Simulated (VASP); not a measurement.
# SiGe2 (P-3m1) in VASP: further runs

Runs on SiGe2. Level: PBE. Tasks: single point.

All numbers are computed with VASP 6.6.1; they aren't measurements. Logs are shortened: lines on timing, memory, paths and dates and some standing lists are left out, and cuts for length are marked.

### 1 The cell of the first run

Symmetry: P-3m1, No. 164, trigonal system. The conventional cell has a = 4.004 Å, b = 4.004 Å, c = 9.752 Å, α = 90.00°, β = 90.00°, γ = 120.00°. Within 3.2 Å of Si (site symmetry 3m) lie 3 Si at 2.42 Å and 1 Ge at 2.43 Å. Within 3.3 Å of Ge (site symmetry 3m) lie 4 Ge at 2.46 to 2.48 Å. Within 3.2 Å of Ge (site symmetry 3m) lie 1 Si at 2.43 Å and 3 Ge at 2.46 Å.

### 2 Single point, PBE

File INCAR:

```
SYSTEM = SiGe2
PREC = Accurate
ENCUT = 500
EDIFF = 1E-6
ISMEAR = 0
SIGMA = 0.1
LREAL = .FALSE.
LASPH = .TRUE.
NELM = 120
ALGO = Normal
ISIF = 2
LWAVE = .FALSE.
LCHARG = .TRUE.
GGA = PE
LELF = .TRUE.
LVHAR = .TRUE.
NBANDS = 41
GGA_COMPAT = .FALSE.
```

File KPOINTS:

```
regular mesh
0
G
  6 6 2
  0 0 0
```

File POSCAR:

```
SiGe2
1.0
    4.0039981331      0.0000000000      0.0000000000
   -2.0019990665      3.4675640999      0.0000000000
    0.0000000000      0.0000000000      9.7517697436
Si Ge
2 4
Direct
    0.6666666667      0.3333333333      0.4631715128
    0.3333333333      0.6666666667      0.5368284872
    0.0000000000      0.0000000000      0.1270497169
    0.6666666667      0.3333333333      0.2143098111
    0.0000000000      0.0000000000      0.8729502831
    0.3333333333      0.6666666667      0.7856901889
```

Potentials or basis: VASP PAW PBE potentials, release 64 (Si, Ge_d).

Started as:

```
> cat potpaw_PBE.64/Si/POTCAR potpaw_PBE.64/Ge_d/POTCAR > POTCAR
> mpirun -np 1 vasp_std > vasp.out
```

OUTCAR:

```text
SYSTEM = SiGe2
   PREC = Accurate
   ENCUT = 500
   EDIFF = 1E-6
   ISMEAR = 0
   LREAL = .FALSE.
   LASPH = .TRUE.
   NELM = 120
   ISIF = 2
   GGA = PE

 ion  position               nearest neighbor table
   1  0.667  0.333  0.463-   2 2.42   2 2.42   2 2.42   4 2.43
   2  0.333  0.667  0.537-   1 2.42   1 2.42   1 2.42   6 2.43
   3  0.000  0.000  0.127-   4 2.46   4 2.46   4 2.46   5 2.48
   4  0.667  0.333  0.214-   1 2.43   3 2.46   3 2.46   3 2.46
   5  0.000  0.000  0.873-   6 2.46   6 2.46   6 2.46   3 2.48
   6  0.333  0.667  0.786-   2 2.43   5 2.46   5 2.46   5 2.46

  LATTYP: Found a hexagonal cell.
 ALAT       =     4.0039981331
 C/A-ratio  =     2.4355080645

  Lattice vectors:

 A1 = (   4.0039981331,   0.0000000000,   0.0000000000)
 A2 = (  -2.0019990665,   3.4675640999,   0.0000000000)
 A3 = (   0.0000000000,   0.0000000000,   9.7517697436)

Analysis of symmetry for initial positions (statically):
=====================================================================
 Subroutine PRICEL returns:
 Original cell was already a primitive cell.

 Routine SETGRP: Setting up the symmetry group for a
 hexagonal supercell.

 Subroutine GETGRP returns: Found 12 space group operations
 (whereof 12 operations were pure point group operations)
 out of a pool of 24 trial point group operations.

The static configuration has the point symmetry D_3d.

Analysis of symmetry for dynamics (positions and initial velocities):
=====================================================================
 Subroutine PRICEL returns:
 Original cell was already a primitive cell.

 Routine SETGRP: Setting up the symmetry group for a
 hexagonal supercell.

 Subroutine GETGRP returns: Found 12 space group operations
 (whereof 12 operations were pure point group operations)
 out of a pool of 24 trial point group operations.

The dynamic configuration has the point symmetry D_3d.

 Subroutine INISYM returns: Found 12 space group operations
 (whereof 12 operations are pure point group operations),
 and found     1 'primitive' translations

----------------------------------------------------------------------------------------

                                     Primitive cell

  volume of cell :     135.3947

  direct lattice vectors                    reciprocal lattice vectors
     4.003998133  0.000000000  0.000000000     0.249750366  0.144193441  0.000000000
    -2.001999066  3.467564100  0.000000000     0.000000000  0.288386882  0.000000000
     0.000000000  0.000000000  9.751769744     0.000000000  0.000000000  0.102545489

  length of vectors
     4.003998133  4.003998133  9.751769744     0.288386882  0.288386882  0.102545489

  position of ions in fractional coordinates (direct lattice)
     0.666666667  0.333333333  0.463171513
     0.333333333  0.666666667  0.536828487
     0.000000000  0.000000000  0.127049717
     0.666666667  0.333333333  0.214309811
     0.000000000  0.000000000  0.872950283
     0.333333333  0.666666667  0.785690189

  ion indices of the primitive-cell ions
   primitive index   ion index
                 1           1
                 2           2
                 3           3
                 4           4
                 5           5
                 6           6

----------------------------------------------------------------------------------------

 KPOINTS: regular mesh

Automatic generation of k-mesh.
 Grid dimensions read from file:
 generate k-points for:    6    6    2

 Generating k-lattice:

  Cartesian coordinates                     Fractional coordinates (reciprocal lattice)
     0.041625061  0.024032240  0.000000000     0.166666667  0.000000000  0.000000000
     0.000000000  0.048064480  0.000000000     0.000000000  0.166666667  0.000000000
     0.000000000  0.000000000  0.051272745     0.000000000  0.000000000  0.500000000

  Length of vectors
     0.048064480  0.048064480  0.051272745

  Shift w.r.t. Gamma in fractional coordinates (k-lattice)
     0.000000000  0.000000000  0.000000000

 Subroutine IBZKPT returns following result:
 ===========================================

 Found     14 irreducible k-points:

 Following reciprocal coordinates:
            Coordinates               Weight
  0.000000  0.000000  0.000000      1.000000
  0.166667  0.000000  0.000000      6.000000
  0.333333 -0.000000  0.000000      6.000000
  0.500000 -0.000000  0.000000      3.000000
  0.166667  0.166667  0.000000      6.000000
  0.333333  0.166667  0.000000     12.000000
  0.333333  0.333333  0.000000      2.000000
  0.000000  0.000000  0.500000      1.000000
  0.166667  0.000000  0.500000      6.000000
  0.333333 -0.000000  0.500000      6.000000
  0.500000 -0.000000  0.500000      3.000000
  0.166667  0.166667  0.500000      6.000000
  0.333333  0.166667  0.500000     12.000000
  0.333333  0.333333  0.500000      2.000000
   k-points           NKPTS =     14   k-points in BZ     NKDIM =     14   number of bands    NBANDS=     41
   number of dos      NEDOS =    301   number of ions     NIONS =      6
   total plane-waves  NPLWV =  64800
   dimension x,y,z NGX =    30 NGY =   30 NGZ =   72
   dimension x,y,z NGXF=    60 NGYF=   60 NGZF=  144
   ions per type =               2   4
   NGX,Y,Z   is equivalent  to a cutoff of  12.46, 12.46, 12.27 a.u.
   NGXF,Y,Z  is equivalent  to a cutoff of  24.91, 24.91, 24.55 a.u.
 SYSTEM =  SiGe2
   PREC   = accura    normal or accurate (medium, high low for compatibility)
   ISTART =      0    job   : 0-new  1-cont  2-samecut
   ICHARG =      2    charge: 1-file 2-atom 10-const
   ISPIN  =      1    spin polarized calculation?
   LNONCOLLINEAR =      F non collinear calculations
   LSORBIT =      F    spin-orbit coupling
   LASPH  =      T    aspherical Exc in radial PAW
   ENCUT  =  500.0 eV  36.75 Ry    6.06 a.u.   7.30  7.30 17.78*2*pi/ulx,y,z
   NELM   =    120;   NELMIN=  2; NELMDL= -5     # of ELM steps
   EDIFF  = 0.1E-05   stopping-criterion for ELM
   LREAL  =      F    real-space projection
[... 7 lines left out ...]
   TEBEG  =    0.0;   TEEND  =   0.0 temperature during run
   PSTRESS=    0.0 pullay stress
   NELECT =      64.0000    total number of electrons
   NUPDOWN=      -1.0000    fix difference up-down
   EMIN   =  10.00;   EMAX   =-10.00  energy-range for DOS
   EFERMI =   0.00;   METHOD = LEGACY
   ISMEAR =     0;   SIGMA  =   0.10  broadening in eV -4-tet -1-fermi 0-gaus
   EFERMI_NEDOS =   21; number of points for ismear=-14 and -15
   IALGO  =     38    algorithm
   IMIX   =      4    mixing-type and parameters
     AMIX     =   0.40;   BMIX     =  1.00
     AMIX_MAG =   1.60;   BMIX_MAG =  1.00
  volume/ion in A,a.u.               =      22.57       152.28
  Fermi-wavevector in a.u.,A,eV,Ry     =   1.275266  2.409904 22.127212  1.626304
  Thomas-Fermi vector in A             =   2.407988
   LORBIT       =      0    0 simple, 1 ext, 2 COOP (PROOUT), +10 PAW based schemes
   GGA     = PE    functional components
   LHFCALC =     F    Hartree Fock is set to
   AEXX    =    0.0000 exact exchange contribution
   IVDW    =     0    specifies the selected vdW correction
   LEPSILON=     F    determine dielectric tensor
   LRPA    =     F    only Hartree local field effects (RPA)
 non-spin polarized calculation
 Gauss-broadening in eV      SIGMA  =   0.10
  energy-cutoff  :      500.00
  volume of cell :      135.39
 maximum number of plane-waves:      3492
 NGX is ok and might be reduce to    30

 number of electron      64.0000038 magnetization

 Free energy of the ion-electron system (eV)
  ---------------------------------------------------
  ext. energy  EPLUGINS =         0.00000000
  ---------------------------------------------------
  free energy    TOTEN  =       -28.75005410 eV

  energy without entropy =      -28.74939862  energy(sigma->0) =      -28.74972636

 E-fermi :   5.1098     XC(G=0):  -9.6076

 val. band max:        4.9845077994   @ k =   0.0000   0.0000   0.0000
 cond. band min:       5.2085571841   @ k =   0.0000   0.0000   0.0000
 fundamental gap:      0.2240493847
 Fermi energy:         5.1097587038

 k-point     1 :       0.0000    0.0000    0.0000
  band No.  band energies     occupation
      1     -19.6783      2.00000
      2     -19.6783      2.00000
      3     -19.6625      2.00000
      4     -19.6625      2.00000
      5     -19.6596      2.00000
      6     -19.6068      2.00000
[... 33 lines left out ...]
     40       8.2772      0.00000
     41       8.9264      0.00000

 k-point     2 :       0.1667    0.0000    0.0000
  band No.  band energies     occupation
      1     -19.6884      2.00000
      2     -19.6825      2.00000
      3     -19.6683      2.00000
      4     -19.6627      2.00000
      5     -19.6522      2.00000
      6     -19.5969      2.00000
[... 33 lines left out ...]
     40       9.0103      0.00000
     41       9.1214      0.00000

 k-point     3 :       0.3333   -0.0000    0.0000
  band No.  band energies     occupation
      1     -19.6944      2.00000
      2     -19.6862      2.00000
      3     -19.6763      2.00000
      4     -19.6514      2.00000
      5     -19.6483      2.00000
      6     -19.5897      2.00000
[... 33 lines left out ...]
     40       9.9610      0.00000
     41      10.3656      0.00000

 k-point     4 :       0.5000   -0.0000    0.0000
  band No.  band energies     occupation
      1     -19.6940      2.00000
      2     -19.6864      2.00000
      3     -19.6793      2.00000
      4     -19.6493      2.00000
      5     -19.6283      2.00000
      6     -19.6062      2.00000
[... 385 lines left out ...]
     40       9.7043      0.00000
     41      10.1957      0.00000

 k-point    13 :       0.3333    0.1667    0.5000
  band No.  band energies     occupation
      1     -19.6959      2.00000
      2     -19.6943      2.00000
      3     -19.6893      2.00000
      4     -19.6419      2.00000
      5     -19.6273      2.00000
      6     -19.5881      2.00000
[... 33 lines left out ...]
     40      10.0413      0.00000
     41      10.3281      0.00000

 k-point    14 :       0.3333    0.3333    0.5000
  band No.  band energies     occupation
      1     -19.7004      2.00000
      2     -19.7004      2.00000
      3     -19.6950      2.00000
      4     -19.6285      2.00000
      5     -19.6285      2.00000
      6     -19.5778      2.00000
[... 33 lines left out ...]
     40      10.3439      0.00000
     41      10.3480      0.00000

------------------------ aborting loop because EDIFF is reached ----------------------------------------

  FORCE on cell =-STRESS in cart. coord.  units (eV):
  Direction    XX          YY          ZZ          XY          YZ          ZX
  --------------------------------------------------------------------------------------
  -------------------------------------------------------------------------------------
  Total       -0.1970376     -0.1970376      0.0589405     -0.0000000      0.0000000      0.0000000
  in kB       -2.3316212     -2.3316212      0.6974653     -0.0000000      0.0000000      0.0000000
  external PRESSURE =      -1.3219257 kB  Pullay stress =       0.0000000 kB

 VOLUME and BASIS-vectors are now :
 -----------------------------------------------------------------------------
  energy-cutoff  :      500.00
  volume of cell :      135.39
      direct lattice vectors                 reciprocal lattice vectors
     4.003998133  0.000000000  0.000000000     0.249750366  0.144193441  0.000000000
    -2.001999066  3.467564100  0.000000000     0.000000000  0.288386882  0.000000000
     0.000000000  0.000000000  9.751769744     0.000000000  0.000000000  0.102545489

 POSITION                                       TOTAL-FORCE (eV/Angst)
 -----------------------------------------------------------------------------------
      2.00200      1.15585      4.51674        -0.000000      0.000000     -0.074871
     -0.00000      2.31171      5.23503        -0.000000      0.000000      0.074871
      0.00000      0.00000      1.23896        -0.000000      0.000000     -0.000891
      2.00200      1.15585      2.08990         0.000000      0.000000      0.008588
      0.00000      0.00000      8.51281         0.000000     -0.000000      0.000891
     -0.00000      2.31171      7.66187        -0.000000      0.000000     -0.008588
 -----------------------------------------------------------------------------------
    total drift:                               -0.000000      0.000000      0.000000

  FREE ENERGIE OF THE ION-ELECTRON SYSTEM (eV)
  ---------------------------------------------------
  free  energy   TOTEN  =       -28.7500540963 eV

  energy  without entropy=      -28.7493986197  energy(sigma->0) =      -28.74972636
```

Run time: 97 s. Hardware: 1 thread of Intel Xeon 8481C, shared host; peak memory 0.26 GiB.

What came out:

* Free energy: -28.7501 eV
* Pressure: -0.1 GPa
* Largest force: 0.075 eV/Å
* Band gap on the k mesh: 0.22 eV

Forces on the atoms (eV/Å):
```
Si   0.000  0.000 -0.075
Si   0.000  0.000  0.075
Ge   0.000  0.000 -0.001
Ge   0.000  0.000  0.009
Ge   0.000  0.000  0.001
Ge   0.000  0.000 -0.009
```

Levels at points of the mesh, in eV from the valence-band top:
```csv
k point,band 30,band 31,band 32,band 33,band 34,band 35
"(0.00, 0.00, 0.00)",-0.06,0.00,0.00,0.22,0.68,0.90
"(0.50, 0.00, 0.00)",-2.89,-2.01,-1.78,0.55,0.73,1.63
"(0.00, 0.00, 0.50)",-0.65,-0.36,-0.36,0.36,1.17,1.21
"(0.50, 0.00, 0.50)",-2.52,-1.35,-1.34,0.43,0.64,1.29
```

A k mesh can miss the band edges.

### 3 Single point, PBE

File INCAR:

```
ALGO     = Normal         # electronic algorithm
EDIFF    = 1E-6           # SCF threshold, eV
ENCUT    = 520            # plane-wave cutoff, eV
GGA      = PE             # functional
ISIF     = 2              # what is computed and relaxed
ISMEAR   = 0              # smearing method
LASPH    = T              # aspherical terms in the spheres
LCHARG   = F              # write CHGCAR
LREAL    = F              # projectors in reciprocal space
LWAVE    = F              # write WAVECAR
NBANDS   = 41             # bands
NELM     = 100            # most SCF steps
PREC     = Accurate       # precision mode
SIGMA    = 0.02           # smearing width, eV
```

File KPOINTS:

```
k-points
0
Gamma
  12 12 4
```

File POSCAR:

```
SiGe2
1.0
    3.9978543013      0.0000000000      0.0000000000
   -1.9989271506      3.4622433855      0.0000000000
    0.0000000000      0.0000000000      9.7868586343
Si Ge
2 4
Direct
    0.0000000000      0.0000000000      0.1207318333
    0.0000000000      0.0000000000      0.8792681667
    0.6666666667      0.3333333333      0.2018668898
    0.6666666667      0.3333333333      0.4563328822
    0.3333333333      0.6666666667      0.7981331102
    0.3333333333      0.6666666667      0.5436671178
```

Potentials or basis: VASP PAW PBE potentials, release 64 (Si, Ge_d).

Started as:

```
> cat potpaw_PBE.64/Si/POTCAR potpaw_PBE.64/Ge_d/POTCAR > POTCAR
> mpirun -np 1 vasp_std > vasp.out
```

It took 11 min on 1 thread of Intel Xeon 8481C, shared host; peak memory 0.43 GiB.

Results (log left out):

| Property | Result |
| --- | --- |
| Free energy | -28.8240 eV |
| Pressure | -0.1 GPa |
| Largest force | 0.006 eV/Å |
| Band gap on the k mesh | 0.44 eV (least direct gap 0.56 eV) |

Forces in eV/Å, atoms in the order of the input:
```
Si   0.000  0.000  0.003
Si   0.000  0.000 -0.003
Ge   0.000  0.000 -0.006
Ge   0.000  0.000  0.003
Ge   0.000  0.000  0.006
Ge   0.000  0.000 -0.003
```

Levels at points of the mesh, in eV from the valence-band top:
```tsv
k point	band 29	band 30	band 31	band 32	band 33	band 34	band 35	band 36
(0.00, 0.00, 0.00)	-1.01	-0.08	0.00	0.00	0.56	0.74	0.86	2.45
(0.50, 0.00, 0.00)	-2.87	-2.86	-1.92	-1.80	0.74	0.74	1.74	1.77
(0.00, 0.00, 0.50)	-0.63	-0.63	-0.36	-0.36	0.46	1.24	1.31	2.94
(0.50, 0.00, 0.50)	-2.75	-2.52	-1.32	-1.32	0.44	0.93	1.21	2.68
```

### 4 Single point, PBE

File INCAR:

```
PREC = Accurate
ENCUT = 500
EDIFF = 1E-6
ISMEAR = 0
SIGMA = 0.1
LREAL = False
LASPH = True
NELM = 120
ALGO = Normal
ISIF = 2
LWAVE = False
LCHARG = False
GGA = PE
NBANDS = 41
GGA_COMPAT = False
```

File KPOINTS:

```
Automatic mesh
0
Gamma
  6 6 2
```

File POSCAR:

```
SiGe2
1.0
    4.0088815541      0.0000000000      0.0000000000
   -2.0044407770      3.4717932666      0.0000000000
    0.0000000000      0.0000000000      9.7469674848
Si Ge
2 4
Direct
    0.0000000000      0.0000000000      0.1209979179
    0.0000000000      0.0000000000      0.8790020821
    0.6666666667      0.3333333333      0.2017958706
    0.6666666667      0.3333333333      0.4569777796
    0.3333333333      0.6666666667      0.7982041294
    0.3333333333      0.6666666667      0.5430222204
```

Started as:

```
> cat potpaw_PBE.64/Si/POTCAR potpaw_PBE.64/Ge_d/POTCAR > POTCAR
> mpirun -np 1 vasp_std > vasp.out
```

It took 72 s on 1 thread of Intel Xeon 8481C, shared host; peak memory 0.27 GiB.

It converged, with:

```
Free energy            : -28.7690 eV
Pressure               : -0.3 GPa
Largest force          : 0.039 eV/Å
Band gap on the k mesh : 0.41 eV (least direct gap 0.52 eV)
```

Forces on the atoms (eV/Å):
```
Si   0.000  0.000  0.018
Si   0.000  0.000 -0.018
Ge   0.000  0.000 -0.027
Ge   0.000  0.000 -0.039
Ge   0.000  0.000  0.027
Ge   0.000  0.000  0.039
```

Stress tensor (GPa, compression positive):
```
-0.44  0.00  0.00
 0.00 -0.44  0.00
 0.00  0.00  0.07
```

Levels at points of the mesh, in eV from the valence-band top:
```
           k point  band 29  band 30  band 31  band 32  band 33  band 34  band 35  band 36
(0.00, 0.00, 0.00)    -1.02    -0.02     0.00     0.00     0.52     0.71     0.84     2.46
(0.50, 0.00, 0.00)    -2.82    -2.81    -1.89    -1.80     0.74     0.81     1.76     1.79
(0.00, 0.00, 0.50)    -0.62    -0.62    -0.38    -0.38     0.41     1.21     1.27     2.95
(0.50, 0.00, 0.50)    -2.73    -2.52    -1.30    -1.27     0.49     0.94     1.20     2.76
```

A k mesh can miss the band edges.

### 5 The runs side by side

```tsv
cell	k mesh	cutoff (eV)	smearing	gap on the mesh (eV)	pressure (GPa)	largest force (eV/Å)
a = 4.004, b = 4.004, c = 9.752 Å, angles 90.0, 90.0, 120.0°, 6 atoms, atomic positions A	6 × 6 × 2	500	gaussian 0.1 eV	0.22	-0.1	0.07
a = 3.998, b = 3.998, c = 9.787 Å, angles 90.0, 90.0, 120.0°, 6 atoms, atomic positions B	12 × 12 × 4	520	gaussian 0.02 eV	0.44	-0.1	0.01
a = 4.009, b = 4.009, c = 9.747 Å, angles 90.0, 90.0, 120.0°, 6 atoms, atomic positions C	6 × 6 × 2	500	gaussian 0.1 eV	0.41	-0.3	0.04
```

Alike in all rows: task single point; level PBE; potentials or basis VASP PAW PBE potentials, release 64 (Si, Ge_d); no spin polarisation.

Absolute energies hang on the potentials; compare differences alone.
